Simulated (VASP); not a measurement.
P, 2 atoms in the cell. It takes space group R-3m (No. 166, trigonal). The conventional cell has a = 3.451 Å, b = 3.451 Å, c = 9.389 Å, α = 90.00°, β = 90.00°, γ = 120.00°. P (site symmetry 3m) has 6 P at 2.29 to 2.82 Å within 3.0 Å. 

```yaml
Program: VASP 6.6.1
Task: single point
Functional: PBE-based screened hybrid with 10 % exact exchange
Potentials_or_basis: VASP PAW PBE potentials, release 64 (P)
Cutoff: 520 eV
k_mesh: 5 × 5 × 5
Occupations: fermi-dirac, width 0.05 eV
Spin: no spin polarisation
Dipole_correction: no
Grid_for_exact_exchange_PRECFOCK: Normal
Share_of_exact_exchange: 0.1
Further_INCAR_settings: ALGO = Normal; EDIFF = 1e-06; NBANDS = 12
Screening_parameter: 0.2 1/Å
```

Potentials or basis: VASP PAW PBE potentials, release 64 (P).

Run with:

```sh
$ cat potpaw_PBE.64/P/POTCAR > POTCAR
$ cp INCAR.step1 INCAR
$ mpirun -np 1 vasp_std > vasp.out
$ cp INCAR.step2 INCAR
$ mpirun -np 1 vasp_std > vasp.out
```

Hardware: 1 thread of Intel(R) Xeon(R) Platinum 8259CL CPU @ 2.50GHz (Skylake/Cascade Lake), on a shared host.

Problem. How long does it take, and how much memory?

Solution. Wall time 8.4 min on 1 thread of Intel(R) Xeon(R) Platinum 8259CL CPU @ 2.50GHz (Skylake/Cascade Lake), with other jobs on the host, peak memory 0.25 GiB. Counts: k points 19.
